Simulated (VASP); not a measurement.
Wanted: the native input for a VASP 6.6.1 run.

* Task: single point
* Functional: PBEsol
* Potentials or basis: VASP PAW PBE potentials, release 64 (P)
* Cutoff: 520 eV
* k mesh: 9 × 9 × 9
* Occupations: gaussian, width 0.1 eV
* Spin: no spin polarisation
* Dipole correction: no
* Further INCAR settings: ALGO = Normal; EDIFF = 1e-07; NBANDS = 14

The structure of P lies in POSCAR:

```
P
1.0
    1.6431670255      0.9486829245      4.6537946219
   -1.6431670255      0.9486829245      4.6537946219
    0.0000000000     -1.8973658490      4.6537946219
P
3
Direct
    0.0000000000      0.0000000000      0.0000000000
    0.2286546252      0.2286546252      0.2286546252
    0.7713453748      0.7713453748      0.7713453748
```

One way to write it, as run:

INCAR

```
SYSTEM = P
  PREC = Accurate
  ENCUT = 520
  EDIFF = 1E-7
  ISMEAR = 0
  SIGMA = 0.1
  LREAL = .FALSE.
  LASPH = .TRUE.
  NELM = 100
  ALGO = Normal
  ISIF = 2
  LWAVE = .FALSE.
  LCHARG = .FALSE.
  GGA = PS
  NBANDS = 14
```

KPOINTS

```
regular mesh
0
G
  9 9 9
  0 0 0
```

Potentials or basis: VASP PAW PBE potentials, release 64 (P).

Command:

```sh
$ cat potpaw_PBE.64/P/POTCAR > POTCAR
$ mpirun -np 1 vasp_std > vasp.out
```

Results of the run:

The pressure is 0.0 GPa, the largest force is 0.005 eV/Å and the band gap on the k mesh is zero (an odd number of electrons rules out a gap without spin polarisation).

Caveat: the PAW data sets were made with another functional, which shifts forces and pressure a little; an odd number of electrons without spin polarisation forces a metal; a magnetic or distorted state may lie lower.

Run time: 90 s on 1 thread of Intel Xeon 8481C, with other jobs on the host, peak memory 0.23 GiB.
